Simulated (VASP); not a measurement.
ZnO:

```
Zn O
1.0
     0.00000    2.13377    2.13377
     2.13377    0.00000    2.13377
     2.13377    2.13377    0.00000
Zn O
1 1
Cartesian
  0.0000 0.0000 0.0000
  2.1338 2.1338 2.1338
```

Base run:

* Program: VASP 6.6.1
* Functional: HF
* Potentials or basis: VASP PAW PBE potentials, release 64 (Zn, O)
* Cutoff: 520 eV
* k mesh: 8 × 8 × 8
* Occupations: gaussian, width 0.01 eV
* Spin: no spin polarisation

Its results: band gap on the k mesh 11.99 eV (least direct gap 12.93 eV); pressure 5.3 GPa.

Q: The run is repeated on the same cell with these changes: functional from HF to r2SCAN0; share of exact exchange from 1 to 0.25. What comes out?

A: Band gap on the k mesh 3.87 eV (least direct gap 5.11 eV); pressure -2.4 GPa.

Caveats: the structure was generated, so it needn't be the stable form of ZnO; the PAW data sets were made with another functional, which shifts forces and pressure a little; the cell stands under pressure (at least some runs).

A k mesh can miss the band edges.

Wall time of the runs with 2 atoms in the input: r2SCAN0 single point, 22 min; HF single point, 36 min. They ran on 2 MPI ranks of AMD EPYC 9R45 (Zen 5). Launch command: `mpirun -np 2 vasp_std > vasp.out`. This isn't a like-for-like benchmark. The hosts were shared with other jobs.
